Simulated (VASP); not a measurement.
# CuI (F-43m) in VASP: vibrations by perturbation theory with LDA

Aim: the vibrations by perturbation theory of CuI with LDA.

Everything below comes from runs of VASP 6.6.1. Logs are shortened: lines on timing, memory, paths and dates and some standing lists are left out, and cuts for length are marked.

## Step 1: The cell of the first run

It takes space group F-43m (No. 216, cubic). Conventional cell: a = 5.841 Å, b = 5.841 Å, c = 5.841 Å, α = 90.00°, β = 90.00°, γ = 90.00°. Cu (site symmetry -43m) has 4 I at 2.53 Å within 3.3 Å. I (site symmetry -43m) has 4 Cu at 2.53 Å within 3.3 Å.

## Step 2: Vibrations by perturbation theory, LDA

Contents of INCAR:

```
PREC = Accurate
ENCUT = 600
EDIFF = 1E-8
ISMEAR = 0
SIGMA = 0.01
LREAL = F
LASPH = T
NELM = 120
ALGO = Normal
ISIF = 2
LWAVE = F
LCHARG = F
IBRION = 8
NSW = 1
LEPSILON = T
GGA_COMPAT = F
```

Contents of KPOINTS:

```
regular mesh
0
Gamma
  8 8 8
```

Contents of POSCAR:

```
CuI
1.0
    0.0000000000      2.9205748446      2.9205748446
    2.9205748446      0.0000000000      2.9205748446
    2.9205748446      2.9205748446      0.0000000000
Cu I
1 1
Direct
    0.2500000000      0.2500000000      0.2500000000
    0.0000000000      0.0000000000      0.0000000000
```

Potentials or basis: VASP PAW LDA potentials, release 64 (Cu, I).

Launch:

```bash
cat potpaw_LDA.64/Cu/POTCAR potpaw_LDA.64/I/POTCAR > POTCAR
mpirun -np 1 vasp_std > vasp.out
```

OUTCAR:

```text
PREC = Accurate
   ENCUT = 600
   EDIFF = 1E-8
   ISMEAR = 0
   LREAL = F
   LASPH = T
   NELM = 120
   ISIF = 2
   IBRION = 8
   NSW = 1
   LEPSILON = T

 ion  position               nearest neighbor table
   1  0.250  0.250  0.250-   2 2.53   2 2.53   2 2.53   2 2.53
   2  0.000  0.000  0.000-   1 2.53   1 2.53   1 2.53   1 2.53

  LATTYP: Found a face centered cubic cell.
 ALAT       =     5.8411496892

  Lattice vectors:

 A1 = (   0.0000000000,   2.9205748446,   2.9205748446)
 A2 = (   2.9205748446,   0.0000000000,   2.9205748446)
 A3 = (   2.9205748446,   2.9205748446,   0.0000000000)

Analysis of symmetry for initial positions (statically):
=====================================================================
 Subroutine PRICEL returns:
 Original cell was already a primitive cell.

 Routine SETGRP: Setting up the symmetry group for a
 face centered cubic supercell.

 Subroutine GETGRP returns: Found 24 space group operations
 (whereof 24 operations were pure point group operations)
 out of a pool of 48 trial point group operations.

The static configuration has the point symmetry T_d .

Analysis of symmetry for dynamics (positions and initial velocities):
=====================================================================
 Subroutine PRICEL returns:
 Original cell was already a primitive cell.

 Routine SETGRP: Setting up the symmetry group for a
 face centered cubic supercell.

 Subroutine GETGRP returns: Found 24 space group operations
 (whereof 24 operations were pure point group operations)
 out of a pool of 48 trial point group operations.

The dynamic configuration has the point symmetry T_d .

 Subroutine INISYM returns: Found 24 space group operations
 (whereof 24 operations are pure point group operations),
 and found     1 'primitive' translations

----------------------------------------------------------------------------------------

                                     Primitive cell

  volume of cell :      49.8236

  direct lattice vectors                    reciprocal lattice vectors
     0.000000000  2.920574845  2.920574845    -0.171199174  0.171199174  0.171199174
     2.920574845  0.000000000  2.920574845     0.171199174 -0.171199174  0.171199174
     2.920574845  2.920574845  0.000000000     0.171199174  0.171199174 -0.171199174

  length of vectors
     4.130316555  4.130316555  4.130316555     0.296525667  0.296525667  0.296525667

  position of ions in fractional coordinates (direct lattice)
     0.250000000  0.250000000  0.250000000
     0.000000000  0.000000000  0.000000000

  ion indices of the primitive-cell ions
   primitive index   ion index
                 1           1
                 2           2

----------------------------------------------------------------------------------------

 KPOINTS: regular mesh

Automatic generation of k-mesh.
 Grid dimensions read from file:
 generate k-points for:    8    8    8

 Generating k-lattice:

  Cartesian coordinates                     Fractional coordinates (reciprocal lattice)
    -0.021399897  0.021399897  0.021399897     0.125000000  0.000000000  0.000000000
[... 534 lines left out ...]
  ---------------------------------------------------
  free energy    TOTEN  =        -0.86185760 eV

  energy without entropy =       -0.86185760

------------------------ aborting loop because EDIFF is reached ----------------------------------------

--------------------------------------- Ionic step        2  -------------------------------------------

------------------------ aborting loop because EDIFF is reached ----------------------------------------

--------------------------------------- Ionic step        3  -------------------------------------------

------------------------ aborting loop because EDIFF is reached ----------------------------------------

 PIEZOELECTRIC TENSOR FIELD DIRECTION 3  (e Angst)
 -----------------------------------------------------------------------------
    -0.00317  0.91947  0.00000           (  0.00000 -0.09648  0.00000)
     0.91947 -0.00317  0.00000           ( -0.09648  0.00000  0.00000)
     0.00000  0.00000  0.00151           (  0.00000  0.00000 -0.00001)

 PIEZOELECTRIC TENSOR FIELD DIRECTION 3  (C/m^2)
 -----------------------------------------------------------------------------
    -0.00102  0.29568  0.00000
     0.29568 -0.00102  0.00000
     0.00000  0.00000  0.00049

--------------------------------------- Ionic step        4  -------------------------------------------

------------------------ aborting loop because EDIFF is reached ----------------------------------------

[... ionic steps 5 to 6 ...]

--------------------------------------- Ionic step        7  -------------------------------------------

 Free energy of the ion-electron system (eV)
  ---------------------------------------------------
  ---------------------------------------------------
  free energy    TOTEN  =        -0.07788757 eV

  energy without entropy =       -0.07788757

------------------------ aborting loop because EDIFF is reached ----------------------------------------

 INTERNAL STRAIN TENSOR  FOR ION    2  DIRECTION 1   (eV/Angst):
 -----------------------------------------------------------------------------
    -0.01492  0.00000  0.00000
     0.00000  0.01875  5.26327
     0.00000  5.26327  0.01875

 MACROSCOPIC STATIC DIELECTRIC TENSOR (including local field effects in DFT)
 ------------------------------------------------------
           6.984480    -0.000000    -0.000000
          -0.000000     6.984480    -0.000000
           0.000000     0.000000     6.984480
 ------------------------------------------------------

 PIEZOELECTRIC TENSOR (including local field effects)  for field in x, y, z        (e  Angst)
          XX          YY          ZZ          XY          YZ          ZX
  --------------------------------------------------------------------------------
  x     0.00000    -0.00000     0.00000     0.00000     0.95922     0.00000
  y     0.00000    -0.00000     0.00000    -0.00000    -0.00000     0.95922
  z     0.00000     0.00000    -0.00000     0.95922    -0.00000     0.00000

 PIEZOELECTRIC TENSOR (including local field effects)  for field in x, y, z        (C/m^2)
          XX          YY          ZZ          XY          YZ          ZX
  --------------------------------------------------------------------------------
  x     0.00000    -0.00000     0.00000     0.00000     0.30846     0.00000
  y     0.00000    -0.00000     0.00000    -0.00000    -0.00000     0.30846
  z     0.00000     0.00000    -0.00000     0.30846    -0.00000     0.00000

 BORN EFFECTIVE CHARGES (including local field effects) (in |e|, cummulative output)
 ---------------------------------------------------------------------------------
 ion    1
    1     0.96639    -0.00000    -0.00000
    2     0.00000     0.96639     0.00000
    3     0.00000     0.00000     0.96639
 ion    2
    1    -0.96639     0.00000     0.00000
    2    -0.00000    -0.96639    -0.00000
    3    -0.00000    -0.00000    -0.96639

 INTERNAL STRAIN TENSOR FOR ION    2 for displacements in x,y,z  (eV/Angst):
          X           Y           Z          XY          YZ          ZX
  --------------------------------------------------------------------------------
  x     0.00000     0.00000     0.00000     0.00000     5.26327     0.00000
  y     0.00000     0.00000     0.00000     0.00000     0.00000     5.26327
  z     0.00000     0.00000     0.00000     5.26327     0.00000     0.00000

 SECOND DERIVATIVES (NOT SYMMETRIZED)
 ------------------------------------
               1X          1Y          1Z          2X          2Y          2Z
  1X    -4.017662    0.000000    0.000000    4.017662   -0.000000   -0.000000
  1Y     0.000000   -4.017662    0.000000   -0.000000    4.017662   -0.000000
  1Z     0.000000    0.000000   -4.017662   -0.000000   -0.000000    4.017662
  2X     3.995506   -0.000000   -0.000000   -3.995506    0.000000    0.000000
  2Y    -0.000000    3.995506   -0.000000    0.000000   -3.995506    0.000000
  2Z    -0.000000   -0.000000    3.995506    0.000000    0.000000   -3.995506

 Eigenvectors and eigenvalues of the dynamical matrix
 ----------------------------------------------------

   1 f  =    4.811124 THz    30.229186 2PiTHz  160.481833 cm-1    19.897202 meV
             X         Y         Z           dx          dy          dz
      1.460287  1.460287  1.460287     0.000015   -0.817047   -0.000000
      0.000000  0.000000  0.000000    -0.000010    0.576571    0.000000
[... 21 lines left out ...]
   6 f/i=    0.006266 THz     0.039373 2PiTHz    0.209027 cm-1     0.025916 meV
             X         Y         Z           dx          dy          dz
      1.460287  1.460287  1.460287    -0.118727    0.564215    0.000000
      0.000000  0.000000  0.000000    -0.168245    0.799537    0.000000

--------------------------------------------------------------------------------------------------------

 MACROSCOPIC STATIC DIELECTRIC TENSOR IONIC CONTRIBUTION
 ------------------------------------------------------
           0.846572     0.000000    -0.000000
           0.000000     0.846572     0.000000
          -0.000000     0.000000     0.846572
 ------------------------------------------------------

 ELASTIC MODULI CONTR FROM IONIC RELAXATION (kBar)
 Direction    XX          YY          ZZ          XY          YZ          ZX
 --------------------------------------------------------------------------------
 XX          -0.0000     -0.0000     -0.0000     -0.0000      0.0000     -0.0000
 YY          -0.0000     -0.0000     -0.0000     -0.0000     -0.0000     -0.0000
 ZZ          -0.0000     -0.0000     -0.0000     -0.0000     -0.0000     -0.0000
 XY          -0.0000     -0.0000     -0.0000   -237.3011     -0.0000     -0.0000
 YZ           0.0000     -0.0000     -0.0000     -0.0000   -237.3011      0.0000
 ZX          -0.0000     -0.0000     -0.0000     -0.0000      0.0000   -237.3011
 --------------------------------------------------------------------------------

 PIEZOELECTRIC TENSOR IONIC CONTR  for field in x, y, z        (C/m^2)
          XX          YY          ZZ          XY          YZ          ZX
  --------------------------------------------------------------------------------
  x    -0.00000    -0.00000    -0.00000     0.00000    -0.42175    -0.00000
  y    -0.00000    -0.00000    -0.00000    -0.00000     0.00000    -0.42175
  z    -0.00000    -0.00000    -0.00000    -0.42175    -0.00000    -0.00000
```

Wall time 11 min (1 thread of Intel Xeon 8481C, shared host); peak memory 0.36 GiB.

Results:

```
Electronic dielectric tensor (diagonal)                 : 6.98
Born charges (mean of the diagonal)                     : Cu +0.97; I -0.97 e
Highest phonon frequency at Γ, LO-TO splitting left out : 160 cm⁻¹
```

Phonon frequencies in cm⁻¹ (negative: imaginary):
```
              q point        frequencies
(0.000, 0.000, 0.000)  0 0 0 160 160 160
```

Electronic dielectric tensor:
```
6.98 0.00 0.00
0.00 6.98 0.00
0.00 0.00 6.98
```

Born effective charge tensors (e):
atom 1, Cu
```
0.97 0.00 0.00
0.00 0.97 0.00
0.00 0.00 0.97
```
atom 2, I
```
-0.97  0.00  0.00
 0.00 -0.97  0.00
 0.00  0.00 -0.97
```

Caveat: spin-orbit coupling is left out, which moves the levels of the heavy elements.
